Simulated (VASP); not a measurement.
# NiHO2 (Cmc2_1) in VASP: density of states with PBE

Aim: the density of states of NiHO2 with PBE.

All numbers are computed with VASP 6.6.1; they aren't measurements. Logs are shortened: lines on timing, memory, paths and dates and some standing lists are left out, and cuts for length are marked.

**1. The cell of the first run**

The structure is orthorhombic, space group Cmc2_1 (No. 36). Conventional cell: a = 3.044 Å, b = 12.352 Å, c = 3.824 Å, α = 90.00°, β = 90.00°, γ = 90.00°. O (site symmetry m) has 4 H at 1.78 to 2.30 Å and 2 Ni at 2.00 Å within 2.4 Å. Within 2.5 Å of O (site symmetry m) lie 4 Ni at 1.89 to 2.09 Å. Within 2.5 Å of Ni (site symmetry m) lie 6 O at 1.89 to 2.09 Å and 1 H at 2.07 Å. H (site symmetry m) has 4 O at 1.78 to 2.30 Å and 2 H at 1.99 Å and 1 Ni at 2.07 Å within 2.4 Å.

**2. Density of states, PBE**

File POSCAR:

```
NiHO2
1.0
    3.0435724200      0.0000000000      0.0000000000
    1.5217857100     -6.1760801500      0.0000000000
    0.0000000000      0.0000000000     -3.8242292300
O Ni H
4 2 2
Direct
    0.0740000000      0.8520000000      0.7180000000
    0.9260000000      0.1480000000      0.2180000000
    0.2940000000      0.4120000000      0.7360000000
    0.7060000000      0.5880000000      0.2360000000
    0.6780000000      0.6440000000      0.7500000000
    0.3220000000      0.3560000000      0.2500000000
    0.5230000000      0.9540000000      0.5420000000
    0.4770000000      0.0460000000      0.0420000000
```

File INCAR.step1:

```
SYSTEM = NiHO2
ALGO = Normal
EDIFF = 1E-6
ENCUT = 520
GGA = PE
ISIF = 2
ISMEAR = 0
LASPH = .True.
LCHARG = .True.
LMAXMIX = 4
LREAL = .False.
LWAVE = .False.
NBANDS = 33
NELM = 100
PREC = Accurate
SIGMA = 0.2906
```

File KPOINTS.step1:

```
k-points
0
Gamma
  8 8 6
  0 0 0
```

File INCAR.step2:

```
SYSTEM = NiHO2
ALGO = Normal
EDIFF = 1E-6
ENCUT = 520
GGA = PE
ICHARG = 11
ISIF = 2
ISMEAR = -5
LASPH = .True.
LCHARG = .False.
LMAXMIX = 4
LORBIT = 11
LREAL = .False.
LWAVE = .False.
NBANDS = 33
NEDOS = 2001
NELM = 100
PREC = Accurate
SIGMA = 0.2906
```

File KPOINTS.step2:

```
k-points
0
Gamma
  12 12 9
  0 0 0
```

Potentials or basis: VASP PAW PBE potentials, release 64 (O, Ni, H).

Command:

```console
$ cat potpaw_PBE.64/O/POTCAR potpaw_PBE.64/Ni/POTCAR potpaw_PBE.64/H/POTCAR > POTCAR
$ cp INCAR.step1 INCAR
$ cp KPOINTS.step1 KPOINTS
$ mpirun -np 1 vasp_std > vasp.out
$ cp INCAR.step2 INCAR
$ cp KPOINTS.step2 KPOINTS
$ mpirun -np 1 vasp_std > vasp.out
```

OUTCAR:

```text
SYSTEM = NiHO2
   EDIFF = 1E-6
   ENCUT = 520
   GGA = PE
   ICHARG = 11
   ISIF = 2
   ISMEAR = -5
   LASPH = .True.
   LORBIT = 11
   LREAL = .False.
   NELM = 100
   PREC = Accurate

 ion  position               nearest neighbor table
   1  0.074  0.852  0.718-   5 2.00   5 2.00
   2  0.926  0.148  0.218-   6 2.00   6 2.00
   3  0.294  0.412  0.736-   6 1.89   6 2.00   5 2.09   5 2.09
   4  0.706  0.588  0.236-   5 1.89   5 2.00   6 2.09   6 2.09
   5  0.678  0.644  0.750-   4 1.89   1 2.00   1 2.00   4 2.00   3 2.09   3 2.09   6 3.02   6 3.02
                             6 3.02   6 3.02
   6  0.322  0.356  0.250-   3 1.89   2 2.00   2 2.00   3 2.00   4 2.09   4 2.09   5 3.02   5 3.02
                             5 3.02   5 3.02
   7  0.523  0.954  0.542-
   8  0.477  0.046  0.042-

  LATTYP: Found a base centered orthorhombic cell.
 ALAT       =     3.0435724200
 B/A-ratio  =     4.0584413957
 C/A-ratio  =     1.2564935879

  Lattice vectors:

 A1 = (   1.5217867100,   6.1760801500,   0.0000000000)
 A2 = (   1.5217857100,  -6.1760801500,   0.0000000000)
 A3 = (   0.0000000000,   0.0000000000,  -3.8242292300)

Analysis of symmetry for initial positions (statically):
=====================================================================
 Subroutine PRICEL returns:
 Original cell was already a primitive cell.

 Routine SETGRP: Setting up the symmetry group for a
 base centered orthorhombic supercell.

 Subroutine GETGRP returns: Found  4 space group operations
 (whereof  2 operations were pure point group operations)
 out of a pool of  8 trial point group operations.

The static configuration has the point symmetry C_1h.
 The point group associated with its full space group is C_2v.

Analysis of symmetry for dynamics (positions and initial velocities):
=====================================================================
 Subroutine PRICEL returns:
 Original cell was already a primitive cell.

 Routine SETGRP: Setting up the symmetry group for a
 base centered orthorhombic supercell.

 Subroutine GETGRP returns: Found  4 space group operations
 (whereof  2 operations were pure point group operations)
 out of a pool of  8 trial point group operations.

The dynamic configuration has the point symmetry C_1h.
 The point group associated with its full space group is C_2v.

 Subroutine INISYM returns: Found  4 space group operations
 (whereof  2 operations are pure point group operations),
 and found     1 'primitive' translations

----------------------------------------------------------------------------------------

                                     Primitive cell

  volume of cell :      71.8854

  direct lattice vectors                    reciprocal lattice vectors
     3.043572420  0.000000000  0.000000000     0.328561264  0.080957472  0.000000000
     1.521785710 -6.176080150  0.000000000     0.000000000 -0.161914997  0.000000000
     0.000000000  0.000000000 -3.824229230     0.000000000  0.000000000 -0.261490601

  length of vectors
     3.043572420  6.360801661  3.824229230     0.338388262  0.161914997  0.261490601

  position of ions in fractional coordinates (direct lattice)
     0.074000000  0.852000000  0.718000000
     0.926000000  0.148000000  0.218000000
     0.294000000  0.412000000  0.736000000
     0.706000000  0.588000000  0.236000000
     0.678000000  0.644000000  0.750000000
     0.322000000  0.356000000  0.250000000
     0.523000000  0.954000000  0.542000000
     0.477000000  0.046000000  0.042000000

  ion indices of the primitive-cell ions
   primitive index   ion index
                 1           1
                 2           2
                 3           3
                 4           4
                 5           5
                 6           6
                 7           7
                 8           8

----------------------------------------------------------------------------------------

 KPOINTS: k-points

Automatic generation of k-mesh.
 Grid dimensions read from file:
 generate k-points for:   12   12    9

 Generating k-lattice:

  Cartesian coordinates                     Fractional coordinates (reciprocal lattice)
     0.027380105  0.006746456  0.000000000     0.083333333  0.000000000  0.000000000
     0.000000000 -0.013492916  0.000000000     0.000000000  0.083333333  0.000000000
     0.000000000  0.000000000 -0.029054511     0.000000000  0.000000000  0.111111111

  Length of vectors
     0.028199022  0.013492916  0.029054511

  Shift w.r.t. Gamma in fractional coordinates (k-lattice)
     0.000000000  0.000000000  0.000000000

 TETIRR: Found   3150 inequivalent tetrahedra from     7776

 Subroutine IBZKPT returns following result:
 ===========================================

 Found    215 irreducible k-points:

 Following reciprocal coordinates:
            Coordinates               Weight
  0.000000  0.000000  0.000000      1.000000
  0.083333  0.000000  0.000000      4.000000
  0.166667  0.000000  0.000000      4.000000
  0.250000  0.000000  0.000000      4.000000
  0.333333 -0.000000  0.000000      4.000000
  0.416667 -0.000000  0.000000      4.000000
[... 16 lines left out ...]
 -0.416667  0.166667  0.000000      4.000000
 -0.333333  0.166667  0.000000      4.000000
 [... further k-points ...]
   k-points           NKPTS =    215   k-points in BZ     NKDIM =    215   number of bands    NBANDS=     33
   number of dos      NEDOS =   2001   number of ions     NIONS =      8
   total plane-waves  NPLWV =  32256
   dimension x,y,z NGX =    24 NGY =   48 NGZ =   28
   dimension x,y,z NGXF=    48 NGYF=   96 NGZF=   56
   ions per type =               4   2   2
   NGX,Y,Z   is equivalent  to a cutoff of  13.11, 12.55, 12.17 a.u.
   NGXF,Y,Z  is equivalent  to a cutoff of  26.22, 25.09, 24.34 a.u.
 SYSTEM =  NiHO2
   PREC   = accura    normal or accurate (medium, high low for compatibility)
   ISTART =      0    job   : 0-new  1-cont  2-samecut
   ICHARG =     11    charge: 1-file 2-atom 10-const
   ISPIN  =      1    spin polarized calculation?
   LNONCOLLINEAR =      F non collinear calculations
   LSORBIT =      F    spin-orbit coupling
   LASPH  =      T    aspherical Exc in radial PAW
   ENCUT  =  520.0 eV  38.22 Ry    6.18 a.u.   5.66 11.83  7.11*2*pi/ulx,y,z
   NELM   =    100;   NELMIN=  2; NELMDL=  0     # of ELM steps
   EDIFF  = 0.1E-05   stopping-criterion for ELM
   LREAL  =      F    real-space projection
   EDIFFG = 0.1E-04   stopping-criterion for IOM
   NSW    =      0    number of steps for IOM
   IBRION =     -1    ionic relax: 0-MD 1-quasi-New 2-CG
   NFREE  =      0    steps in history (QN), initial steepest desc. (CG)
   ISIF   =      2    stress and relaxation
   ISYM   =      2    0-nonsym 1-usesym 2-fastsym
   POTIM  = 0.5000    time-step for ionic-motion
   TEBEG  =    0.0;   TEEND  =   0.0 temperature during run
   PSTRESS=    0.0 pullay stress
   NELECT =      46.0000    total number of electrons
   NUPDOWN=      -1.0000    fix difference up-down
   EMIN   =  10.00;   EMAX   =-10.00  energy-range for DOS
   EFERMI =   0.00;   METHOD = LEGACY
   ISMEAR =    -5;   SIGMA  =   0.29  broadening in eV -4-tet -1-fermi 0-gaus
   EFERMI_NEDOS =   21; number of points for ismear=-14 and -15
   IALGO  =     38    algorithm
   IMIX   =      4    mixing-type and parameters
     AMIX     =   0.40;   BMIX     =  1.00
     AMIX_MAG =   1.60;   BMIX_MAG =  1.00
  volume/ion in A,a.u.               =       8.99        60.64
  Fermi-wavevector in a.u.,A,eV,Ry     =   1.410741  2.665914 27.078180  1.990190
  Thomas-Fermi vector in A             =   2.532664
   LORBIT       =     11    0 simple, 1 ext, 2 COOP (PROOUT), +10 PAW based schemes
   GGA     = PE    functional components
   LHFCALC =     F    Hartree Fock is set to
   AEXX    =    0.0000 exact exchange contribution
   IVDW    =     0    specifies the selected vdW correction
   LEPSILON=     F    determine dielectric tensor
   LRPA    =     F    only Hartree local field effects (RPA)
 non-spin polarized calculation
 Fermi weights with tetrahedron method with Bloechl corrections
  energy-cutoff  :      520.00
  volume of cell :       71.89
 maximum number of plane-waves:      1957

 number of electron      46.0000007 magnetization

 Free energy of the ion-electron system (eV)
  ---------------------------------------------------
  ext. energy  EPLUGINS =         0.00000000
  ---------------------------------------------------
  free energy    TOTEN  =       -37.32209820 eV

  energy without entropy =      -37.32209820  energy(sigma->0) =      -37.32209820

 E-fermi :   3.0993     XC(G=0): -10.8933

 val. band max:        3.1058249705   @ k =   0.4167   0.1667   0.2222
 cond. band min:       3.0404808823   @ k =   0.3333   0.1667   0.0000
 fundamental gap:     -0.0653440882
 Fermi energy:         3.0993426479

 k-point     1 :       0.0000    0.0000    0.0000
  band No.  band energies     occupation
      1     -16.1657      2.00000
      2     -14.6369      2.00000
      3     -14.5881      2.00000
      4     -14.2002      2.00000
      5      -2.8305      2.00000
      6      -2.7128      2.00000
[... 25 lines left out ...]
     32      15.4653      0.00000
     33      16.1660      0.00000

 k-point     2 :       0.0833    0.0000    0.0000
  band No.  band energies     occupation
      1     -16.1198      2.00000
      2     -14.6348      2.00000
      3     -14.5809      2.00000
      4     -14.1756      2.00000
      5      -2.7885      2.00000
      6      -2.7612      2.00000
[... 25 lines left out ...]
     32      15.4962      0.00000
     33      16.1287      0.00000
[... 754 lines left out ...]
     32      14.8547      0.00000
     33      15.4919      0.00000

 k-point    24 :      -0.3333    0.1667    0.0000
  band No.  band energies     occupation
      1     -15.5237      2.00000
      2     -14.7458      2.00000
      3     -14.4917      2.00000
      4     -13.8978      2.00000
      5      -3.8877      2.00000
      6      -2.2963      2.00000
[... 25 lines left out ...]
     32      14.6422      0.00000
     33      15.7836      0.00000

 [... further k-points ...]
[... 5 lines left out ...]
  --------------------------------------------------------------------------------------
  -------------------------------------------------------------------------------------
  Total      -16.1237612     -4.9645308     -3.7654159     -0.0000004      0.0000000      0.0000000
  in kB     -359.3655649   -110.6492079    -83.9233967     -0.0000090      0.0000000      0.0000000
  external PRESSURE =    -184.6460565 kB  Pullay stress =       0.0000000 kB

 VOLUME and BASIS-vectors are now :
 -----------------------------------------------------------------------------
  energy-cutoff  :      520.00
  volume of cell :       71.89
      direct lattice vectors                 reciprocal lattice vectors
     3.043572420  0.000000000  0.000000000     0.328561264  0.080957472  0.000000000
     1.521785710 -6.176080150  0.000000000     0.000000000 -0.161914997  0.000000000
     0.000000000  0.000000000 -3.824229230     0.000000000  0.000000000 -0.261490601

 POSITION                                       TOTAL-FORCE (eV/Angst)
 -----------------------------------------------------------------------------------
      1.52179     -5.26202     -2.74580         0.000000      0.027309      0.104511
      3.04357     -0.91406     -0.83368        -0.000000     -0.027309      0.104511
      1.52179     -2.54455     -2.81463        -0.000000     -1.248357     -0.521847
      3.04357     -3.63154     -0.90252         0.000000      1.248357     -0.521847
      3.04357     -3.97740     -2.86817         0.000000      0.535971      1.024884
      1.52179     -2.19868     -0.95606        -0.000000     -0.535971      1.024884
      3.04357     -5.89198     -2.07273         0.000000      0.736120     -0.607548
      1.52179     -0.28410     -0.16062        -0.000000     -0.736120     -0.607548
 -----------------------------------------------------------------------------------
    total drift:                               -0.000000      0.000000      0.001409

  FREE ENERGIE OF THE ION-ELECTRON SYSTEM (eV)
  ---------------------------------------------------
  free  energy   TOTEN  =       -37.3220981955 eV

  energy  without entropy=      -37.3220981955  energy(sigma->0) =      -37.32209820

 total charge

# of ion       s       p       d       tot
------------------------------------------
    1        1.602   3.223   0.000   4.825
    2        1.602   3.223   0.000   4.825
    3        1.584   3.308   0.000   4.892
    4        1.584   3.308   0.000   4.892
    5        0.386   0.516   8.169   9.072
    6        0.386   0.516   8.169   9.072
    7        0.297   0.011   0.000   0.308
    8        0.297   0.011   0.000   0.308
--------------------------------------------------
tot          7.738  14.117  16.338  38.194
```

Wall time 7.1 min (1 thread of AMD EPYC 7R43 (Zen 3), shared host); peak memory 0.45 GiB.

Results:

- Valence electrons inside the program's atomic spheres: O 4.83, 4.89; Ni 9.07; H 0.31

Caveat: the run has no spin polarisation; semilocal functionals often make such compounds metallic where correlation or magnetic order opens a gap, which also shifts bond lengths; tetrahedron occupations give inexact forces and stress in metals. Spin polarisation is off, so any magnetic state and its effect on volume and gap are missing.
